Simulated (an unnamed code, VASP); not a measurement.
## One calculation of C, two programs

File INCAR:

```
SYSTEM = C
PREC     = Accurate       ! precision mode
ENCUT    = 910            ! plane-wave cutoff, eV
EDIFF    = 1E-6           ! SCF threshold, eV
ISMEAR   = 0              ! smearing method
SIGMA    = 0.05           ! smearing width, eV
LREAL    = .FALSE.        ! projectors in reciprocal space
LASPH    = .TRUE.         ! aspherical terms in the spheres
NELM     = 120            ! most SCF steps
ALGO     = Normal         ! electronic algorithm
ISIF     = 2              ! what is computed and relaxed
LWAVE    = .FALSE.        ! write WAVECAR
LCHARG   = .TRUE.         ! write CHGCAR
GGA      = CA             ! functional
LELF     = .TRUE.         ! ELF
LVHAR    = .TRUE.       
NBANDS   = 11             ! bands
GGA_COMPAT= .FALSE.
```

KPOINTS

```
regular mesh
0
G
  12 12 12
  0 0 0
```

Contents of POSCAR:

```
C
1.0
    0.0000000000      1.7938086079      1.6287782160
    1.7938086079      0.0000000000      1.6287782160
    1.7938086079      1.7938086079      0.0000000000
C
2
Direct
    0.5000000000      0.5000000000      0.5000000000
    0.7500000000      0.7500000000      0.7500000000
```

Input for the unnamed code:

```yaml
crystal:
  lattice:
    - [0.0, 1.7938086079, 1.628778216]
    - [1.7938086079, 0.0, 1.628778216]
    - [1.7938086079, 1.7938086079, 0.0]
  atoms:
    - { symbol: C, position: [0.5, 0.5, 0.5] }
    - { symbol: C, position: [0.75, 0.75, 0.75] }
basis:
  ecutwfc: 520.0
kpoints:
  mp_grid: { grid: [12, 12, 12] }
hamiltonian:
  xc: lda
  pseudopotentials: { kind: paw, paw: { folder: soft_1 } }
scf:
  occupations: { method: gaussian, width: 0.05 }
output:
  forces: true
  stress: true
  eigenvalues: true
```

Alike in both runs: task single point; functional LDA; k mesh 12 × 12 × 12; occupations gaussian, width 0.05 eV; no spin polarisation.

|  | VASP | unnamed code |
| --- | --- | --- |
| version | VASP 6.6.1 | unnamed code |
| potentials or method | VASP PAW LDA potentials, release 64 (C_h), cutoff 910 eV | scalar-relativistic, plane waves, PAW |
| valence electrons in the cell | 8 | 8 |

|  | VASP | unnamed code | unnamed code less VASP |
| --- | --- | --- | --- |
| gap on the k mesh at the Fermi level (eV) | 1.83 | 1.84 | +0.009 |
| least direct gap on the mesh (eV) | 4.13 | 4.13 | -0.003 |

LDA's correlation is that of Perdew and Zunger in VASP and of Perdew and Wang (1992) in the unnamed code.

Noted on VASP's run: the cutoff is short for stress, so the pressure is rough.

Cost of the runs:

- unnamed code: 1.2 s of wall time on 1 thread of an Arm Neoverse V2, started by `dft run input.yaml --threads 1 --pin off --max-ram 2048MiB --backend cpu --events-out ev --progress --plain --runs-dir out`.

Each run was timed once on a host shared with other jobs, which can slow it. A run may also have computed things that aren't shown. The unnamed code was a development build.
